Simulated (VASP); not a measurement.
Write the native input for VASP 6.6.1 that does the following.

```yaml
Task: single point
Functional: PBE
Potentials_or_basis: VASP PAW PBE potentials, release 64 (Si, Ni, Cu)
Cutoff: 520 eV
k_mesh: 2 × 2 × 2
Occupations: methfessel-paxton, width 0.1 eV
Spin: no spin polarisation
Dipole_correction: no
Further_INCAR_settings: LREAL = Auto; ALGO = Normal; EDIFF = 1e-06; NBANDS = 268
```

The structure of CuSi32Ni32 (a cell with a defect) lies in POSCAR:

```
CuSi32Ni32
1.0
   10.2768180000      0.0000000000      0.0000000000
    5.1384090000      6.7941234500      0.0000000000
    0.0000000000      0.0000000000     11.1970076300
Si Ni Cu
32 32 1
Direct
    0.2208748947      0.3802316839      0.2870420479
    0.4307927341      0.8767076495      0.3715007739
    0.0303625825      0.1215425369      0.2055352712
    0.2751774448      0.6318133651      0.2055233930
    0.2099862761      0.8766383248      0.4539136855
    0.4735228237      0.3741175766      0.4614799034
    0.0235828210      0.6273795334      0.0384950171
    0.2840871747      0.1220048482      0.0422830827
    0.2211135108      0.3814119686      0.7937008077
    0.4727298795      0.8766221344      0.7931774536
    0.0298195446      0.1226975056      0.7084344552
    0.2758108158      0.6306797384      0.7084286501
    0.2264220562      0.8766845413      0.9602817427
    0.4727135859      0.3801407229      0.9525775415
    0.0249864679      0.6270461571      0.5417036587
    0.2699196537      0.1378173368      0.5500349025
    0.7244623790      0.3730341403      0.2871024211
    0.9707267598      0.8766500997      0.2896911485
    0.5183817342      0.1517645370      0.1871515202
    0.7930442991      0.6015233650      0.1876889853
    0.7276047916      0.8767019092      0.4664161330
    0.9709429258      0.3792590787      0.4614660605
    0.5294540059      0.6313476686      0.0421743037
    0.7742664156      0.1259963859      0.0384886761
    0.7258539481      0.3718919767      0.7936891975
    0.9727280217      0.8766710001      0.7920558146
    0.5234992211      0.1272883848      0.7051634027
    0.7741551378      0.6260285129      0.7052030561
    0.7242731518      0.8766121257      0.9489789907
    0.9762322174      0.3731904518      0.9526697983
    0.5310724548      0.6155125132      0.5499454143
    0.7754128133      0.1262574939      0.5417238427
    0.1782313457      0.1434589770      0.3452786787
    0.4449477349      0.6099613924      0.3452817152
    0.0632889149      0.3699011386      0.1513453465
    0.3160618895      0.8765735630      0.1609464832
    0.1894964907      0.6249368342      0.4036535608
    0.4264667324      0.1480333714      0.4117699257
    0.0573707421      0.8767566624      0.0927178970
    0.2997023695      0.3912236832      0.0869217055
    0.1946854518      0.1243692444      0.8437911549
    0.4423280536      0.6290250731      0.8437693634
    0.0536147847      0.3818130505      0.6589553427
    0.3079148691      0.8766481863      0.6543127630
    0.1901628449      0.6319084473      0.9052448060
    0.4401770823      0.1312694723      0.9018931070
    0.0561263316      0.8766826278      0.5947149649
    0.3032053118      0.3844598967      0.5961827678
    0.6871794499      0.1267296667      0.3415298200
    0.9372482343      0.6266808414      0.3415086536
    0.5565274811      0.3836873173      0.1512999773
    0.8085654563      0.8766197794      0.1482718468
    0.6977921948      0.6055998291      0.4115554041
    0.9378306702      0.1283126523      0.4036678503
    0.5617595919      0.8765835716      0.0786408324
    0.8142598577      0.3621073444      0.0869231345
    0.6910911723      0.1268100302      0.8407206917
    0.9413321480      0.6264323914      0.8407314089
    0.5587740808      0.3715215095      0.6589414104
    0.8066416813      0.8766673205      0.6569975875
    0.6948847162      0.6219283519      0.9018709582
    0.9453955727      0.1214607015      0.9052231931
    0.5530900641      0.8766106539      0.5913381699
    0.8109428736      0.3689339793      0.5961217694
    0.6220959026     -0.1229171071      0.2849469345
```

These files were run (other wordings do the same):

INCAR

```
SYSTEM = CuSi32Ni32
PREC     = Accurate       ! precision mode
ENCUT    = 520            ! plane-wave cutoff, eV
EDIFF    = 1E-6           ! SCF threshold, eV
ISMEAR   = 1              ! smearing method
SIGMA    = 0.1            ! smearing width, eV
LREAL    = Auto         
LASPH    = .True.         ! aspherical terms in the spheres
NELM     = 80             ! most SCF steps
ALGO     = Normal         ! electronic algorithm
ISIF     = 2              ! what is computed and relaxed
LWAVE    = .False.        ! write WAVECAR
LCHARG   = .False.        ! write CHGCAR
GGA      = PE             ! functional
NBANDS   = 268            ! bands
LUSENCCL = .False.
```

KPOINTS

```
regular mesh
0
Gamma
  2 2 2
  0 0 0
```

Potentials or basis: VASP PAW PBE potentials, release 64 (Si, Ni, Cu).

Run with:

```console
$ cat potpaw_PBE.64/Si/POTCAR potpaw_PBE.64/Ni/POTCAR potpaw_PBE.64/Cu/POTCAR > POTCAR
$ mpirun -np 1 vasp_std > vasp.out
```

It gave:

```
Pressure               : 3.4 GPa
Largest force          : 0.758 eV/Å
Band gap on the k mesh : zero (an odd number of electrons rules out a gap without spin polarisation)
```

Caveat: the k points lie up to 0.38 Å⁻¹ apart, too coarse for converged energies and pressures of a metal; an odd number of electrons without spin polarisation forces a metal; a magnetic or distorted state may lie lower.

Wall time 11 min on 1 × NVIDIA H100 80GB with 1 thread of Intel(R) Xeon(R) Platinum 8481C CPU @ 2.70GHz (Sapphire Rapids), on a shared host, peak memory 2.3 GiB.
